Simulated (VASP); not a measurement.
# Ta4Al (P6/mmm) in VASP: single point with PBE

Aim: the single point of Ta4Al with PBE.

Program: VASP 6.6.1. These are calculated values, not measurements. Logs are shortened: lines on timing, memory, paths and dates and some standing lists are left out, and cuts for length are marked.

### 1 The cell of the first run

It takes space group P6/mmm (No. 191, hexagonal). The conventional cell has a = 5.441 Å, b = 5.441 Å, c = 4.684 Å, α = 90.00°, β = 90.00°, γ = 120.00°. Ta (site symmetry mmm) has 8 Ta at 2.72 to 3.59 Å and 2 Al at 2.72 Å within 3.6 Å. Ta (site symmetry 6/mmm) has 2 Al at 2.34 Å within 3.1 Å. Al (site symmetry 6/mmm) has 8 Ta at 2.34 to 2.72 Å within 3.1 Å.

The cell was generated, and may not be a known phase.

### 2 Single point, PBE

Input file INCAR:

```
SYSTEM = Ta4Al
ALGO     = Normal         ! electronic algorithm
EDIFF    = 1E-6           ! SCF threshold, eV
ENCUT    = 500            ! plane-wave cutoff, eV
GGA      = PE             ! functional
GGA_COMPAT= .FALSE.      
ISIF     = 2              ! what is computed and relaxed
ISMEAR   = 0              ! smearing method
LASPH    = .TRUE.         ! aspherical terms in the spheres
LCHARG   = .TRUE.         ! write CHGCAR
LELF     = .TRUE.         ! ELF
LREAL    = .FALSE.        ! projectors in reciprocal space
LVHAR    = .TRUE.       
LWAVE    = .FALSE.        ! write WAVECAR
NBANDS   = 32             ! bands
NELM     = 120            ! most SCF steps
PREC     = Accurate       ! precision mode
SIGMA    = 0.2            ! smearing width, eV
```

Input file KPOINTS:

```
k-points
0
G
  4 4 3
  0 0 0
```

Input file POSCAR:

```
Ta4Al
1.0
    5.4408802257      0.0000000000      0.0000000000
   -2.7204401128      4.7119404944      0.0000000000
    0.0000000000      0.0000000000      4.6841091261
Ta Al
4 1
Direct
    0.5000000000      0.0000000000      0.0000000000
    0.0000000000      0.5000000000      0.0000000000
    0.5000000000      0.5000000000      0.0000000000
    0.0000000000      0.0000000000      0.5000000000
    0.0000000000      0.0000000000      0.0000000000
```

Potentials or basis: VASP PAW PBE potentials, release 64 (Ta_pv, Al).

Run with:

```sh
cat potpaw_PBE.64/Ta_pv/POTCAR potpaw_PBE.64/Al/POTCAR > POTCAR
mpirun -np 1 vasp_std > vasp.out
```

OUTCAR:

```text
SYSTEM = Ta4Al
   EDIFF = 1E-6
   ENCUT = 500
   GGA = PE
   ISIF = 2
   ISMEAR = 0
   LASPH = .TRUE.
   LREAL = .FALSE.
   NELM = 120
   PREC = Accurate

 ion  position               nearest neighbor table
   1  0.500  0.000  0.000-   3 2.72   3 2.72   5 2.72   5 2.72   2 2.72   2 2.72   4 3.59   4 3.59
                             4 3.59   4 3.59
   2  0.000  0.500  0.000-   5 2.72   5 2.72   3 2.72   3 2.72   1 2.72   1 2.72   4 3.59   4 3.59
                             4 3.59   4 3.59
   3  0.500  0.500  0.000-   1 2.72   1 2.72   2 2.72   2 2.72   5 2.72   5 2.72   4 3.59   4 3.59
                             4 3.59   4 3.59
   4  0.000  0.000  0.500-   5 2.34   5 2.34   2 3.59   2 3.59   2 3.59   2 3.59   1 3.59   1 3.59
                             1 3.59   1 3.59   3 3.59   3 3.59   3 3.59   3 3.59
   5  0.000  0.000  0.000-   4 2.34   4 2.34   2 2.72   2 2.72   1 2.72   1 2.72   3 2.72   3 2.72

  LATTYP: Found a hexagonal cell.
 ALAT       =     5.4408802257
 C/A-ratio  =     0.8609101711

  Lattice vectors:

 A1 = (   5.4408802257,   0.0000000000,   0.0000000000)
 A2 = (  -2.7204401128,   4.7119404944,   0.0000000000)
 A3 = (   0.0000000000,   0.0000000000,   4.6841091261)

Analysis of symmetry for initial positions (statically):
=====================================================================
 Subroutine PRICEL returns:
 Original cell was already a primitive cell.

 Routine SETGRP: Setting up the symmetry group for a
 hexagonal supercell.

 Subroutine GETGRP returns: Found 24 space group operations
 (whereof 24 operations were pure point group operations)
 out of a pool of 24 trial point group operations.

The static configuration has the point symmetry D_6h.

Analysis of symmetry for dynamics (positions and initial velocities):
=====================================================================
 Subroutine PRICEL returns:
 Original cell was already a primitive cell.

 Routine SETGRP: Setting up the symmetry group for a
 hexagonal supercell.

 Subroutine GETGRP returns: Found 24 space group operations
 (whereof 24 operations were pure point group operations)
 out of a pool of 24 trial point group operations.

The dynamic configuration has the point symmetry D_6h.

 Subroutine INISYM returns: Found 24 space group operations
 (whereof 24 operations are pure point group operations),
 and found     1 'primitive' translations

----------------------------------------------------------------------------------------
[... 83 lines left out ...]
   LREAL  =      F    real-space projection
   EDIFFG = 0.1E-04   stopping-criterion for IOM
   NSW    =      0    number of steps for IOM
   IBRION =     -1    ionic relax: 0-MD 1-quasi-New 2-CG
   NFREE  =      0    steps in history (QN), initial steepest desc. (CG)
   ISIF   =      2    stress and relaxation
   ISYM   =      2    0-nonsym 1-usesym 2-fastsym
   POTIM  = 0.5000    time-step for ionic-motion
   TEBEG  =    0.0;   TEEND  =   0.0 temperature during run
   PSTRESS=    0.0 pullay stress
   NELECT =      47.0000    total number of electrons
   NUPDOWN=      -1.0000    fix difference up-down
   EMIN   =  10.00;   EMAX   =-10.00  energy-range for DOS
   EFERMI =   0.00;   METHOD = LEGACY
   ISMEAR =     0;   SIGMA  =   0.20  broadening in eV -4-tet -1-fermi 0-gaus
   EFERMI_NEDOS =   21; number of points for ismear=-14 and -15
   IALGO  =     38    algorithm
   IMIX   =      4    mixing-type and parameters
     AMIX     =   0.40;   BMIX     =  1.00
     AMIX_MAG =   1.60;   BMIX_MAG =  1.00
  volume/ion in A,a.u.               =      24.02       162.08
  Fermi-wavevector in a.u.,A,eV,Ry     =   1.197500  2.262947 19.510834  1.434006
  Thomas-Fermi vector in A             =   2.333413
   LORBIT       =      0    0 simple, 1 ext, 2 COOP (PROOUT), +10 PAW based schemes
   GGA     = PE    functional components
   LHFCALC =     F    Hartree Fock is set to
   AEXX    =    0.0000 exact exchange contribution
   IVDW    =     0    specifies the selected vdW correction
   LEPSILON=     F    determine dielectric tensor
   LRPA    =     F    only Hartree local field effects (RPA)
 non-spin polarized calculation
 Gauss-broadening in eV      SIGMA  =   0.20
  energy-cutoff  :      500.00
  volume of cell :      120.09
 maximum number of plane-waves:      3068
 NGX is ok and might be reduce to    40

 number of electron      46.9999999 magnetization

 Free energy of the ion-electron system (eV)
  ---------------------------------------------------
  ext. energy  EPLUGINS =         0.00000000
  ---------------------------------------------------
  free energy    TOTEN  =       -43.12043962 eV

  energy without entropy =      -42.95621255  energy(sigma->0) =      -43.03832609

 E-fermi :   3.4171     XC(G=0): -10.4124

 val. band max:        3.4041743117   @ k =   0.2500   0.2500   0.0000
 cond. band min:       3.4280866377   @ k =   0.5000   0.0000   0.3333
 fundamental gap:      0.0239123260
 Fermi energy:         3.4170777975

 k-point     1 :       0.0000    0.0000    0.0000
  band No.  band energies     occupation
      1     -31.7177      2.00000
      2     -31.4717      2.00000
      3     -31.4717      2.00000
      4     -31.2396      2.00000
      5     -31.1991      2.00000
      6     -31.1991      2.00000
[... 269 lines left out ...]
     31       6.2645      0.00000
     32       6.4678      0.00000

------------------------ aborting loop because EDIFF is reached ----------------------------------------

  FORCE on cell =-STRESS in cart. coord.  units (eV):
  Direction    XX          YY          ZZ          XY          YZ          ZX
  --------------------------------------------------------------------------------------
  -------------------------------------------------------------------------------------
  Total        0.0063718      0.0063718     -0.0990260      0.0000000      0.0000000     -0.0000000
  in kB        0.0850112      0.0850112     -1.3211851      0.0000000      0.0000000     -0.0000000
  external PRESSURE =      -0.3837209 kB  Pullay stress =       0.0000000 kB

 VOLUME and BASIS-vectors are now :
 -----------------------------------------------------------------------------
  energy-cutoff  :      500.00
  volume of cell :      120.09
      direct lattice vectors                 reciprocal lattice vectors
     5.440880226  0.000000000  0.000000000     0.183793790  0.106113394  0.000000000
    -2.720440113  4.711940494  0.000000000     0.000000000  0.212226789  0.000000000
     0.000000000  0.000000000  4.684109126     0.000000000  0.000000000  0.213487767

 POSITION                                       TOTAL-FORCE (eV/Angst)
 -----------------------------------------------------------------------------------
      2.72044      0.00000      0.00000         0.000000      0.000000      0.000000
     -1.36022      2.35597      0.00000         0.000000      0.000000      0.000000
      1.36022      2.35597      0.00000        -0.000000      0.000000      0.000000
      0.00000      0.00000      2.34205         0.000000      0.000000      0.000000
      0.00000      0.00000      0.00000         0.000000      0.000000      0.000000
 -----------------------------------------------------------------------------------
    total drift:                               -0.000000      0.000000     -0.000000

  FREE ENERGIE OF THE ION-ELECTRON SYSTEM (eV)
  ---------------------------------------------------
  free  energy   TOTEN  =       -43.1204396205 eV

  energy  without entropy=      -42.9562125529  energy(sigma->0) =      -43.03832609
```

OSZICAR:

```text
N       E                     dE             d eps       ncg     rms          rms(c)
DAV:   1     0.405868542613E+03    0.40587E+03   -0.24461E+04   536   0.133E+03
DAV:   2    -0.307375084815E+02   -0.43661E+03   -0.42128E+03   576   0.393E+02
DAV:   3    -0.472402964422E+02   -0.16503E+02   -0.15640E+02   680   0.668E+01
DAV:   4    -0.476474166760E+02   -0.40712E+00   -0.40405E+00   656   0.981E+00
DAV:   5    -0.476624171382E+02   -0.15000E-01   -0.14991E-01   736   0.154E+00    0.227E+01
DAV:   6    -0.439359196056E+02    0.37265E+01   -0.97564E+00   656   0.145E+01    0.102E+01
DAV:   7    -0.442086047105E+02   -0.27269E+00   -0.89544E+00   672   0.105E+01    0.698E+00
DAV:   8    -0.431267901199E+02    0.10818E+01   -0.22689E+00   696   0.531E+00    0.189E+00
DAV:   9    -0.431222878095E+02    0.45023E-02   -0.11330E-01   688   0.144E+00    0.887E-01
DAV:  10    -0.431212197951E+02    0.10680E-02   -0.18894E-02   680   0.579E-01    0.445E-01
DAV:  11    -0.431205896119E+02    0.63018E-03   -0.53210E-03   696   0.339E-01    0.120E-01
DAV:  12    -0.431204636367E+02    0.12598E-03   -0.84377E-04   688   0.133E-01    0.360E-02
DAV:  13    -0.431204404015E+02    0.23235E-04   -0.80873E-05   656   0.438E-02    0.584E-03
DAV:  14    -0.431204396205E+02    0.78098E-06   -0.53421E-06   616   0.106E-02
   1 F= -.43120440E+02 E0= -.43038326E+02  d E =-.164227E+00
```

Wall time 42 s (1 thread of Intel Xeon (Emerald Rapids), shared host); peak memory 0.23 GiB.

What came out:

* Free energy: -43.1204 eV
* Pressure: 0.0 GPa
* Band gap on the k mesh: zero (an odd number of electrons rules out a gap without spin polarisation)

Caveat: the k points lie up to 0.45 Å⁻¹ apart, too coarse for converged energies and pressures of a metal; spin-orbit coupling is left out, which moves the levels of the heavy elements.

The gap in the log of VASP goes by the Fermi energy; the results here count the filled bands.